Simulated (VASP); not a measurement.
Runs of VASP 6.6.1 on Nb. The structure is that of space group Fd-3m (No. 227), or close to it. The cells are those of the table. This isn't the form of Nb at room conditions, which is bcc.

| task | cell | gap on the mesh (eV) | pressure (GPa) |
| --- | --- | --- | --- |
| electric field gradients | a = 4.139 Å, angles 60.0°, 2 atoms | none | 2.1 |
| electric field gradients | a = 4.181 Å, angles 60.0°, 2 atoms | none | (a) |
| single point | a = 4.096 Å, angles 60.0°, 2 atoms | none | 4.6 |
| single point | a = 4.263 Å, angles 60.0°, 2 atoms | none | -3.5 |

Alike in all rows: level PBE; potentials or basis VASP PAW PBE potentials, release 64 (Nb_sv); no spin polarisation; k mesh 11 × 11 × 11; cutoff (eV) 520; smearing fermi-dirac 0.08 eV.

**Question.** Fill in the values left out.

**Answer.** (a) 0.0.

Caveats: the cell stands under pressure (at least some runs); the cell stands under tension (at least some runs).

A k mesh can miss the band edges, and the runs leave out spin-orbit coupling on Nb.

A gap of «none» marks levels without a gap at the run's occupations.

Cost: 4 timed runs behind this (inputs of 2 atoms) took 22 to 26 s of wall time each, on one MPI rank of Intel Xeon 6975P-C (Granite Rapids). Launch command: `mpirun -np 1 vasp_std > vasp.out`. The hosts were shared with other jobs.
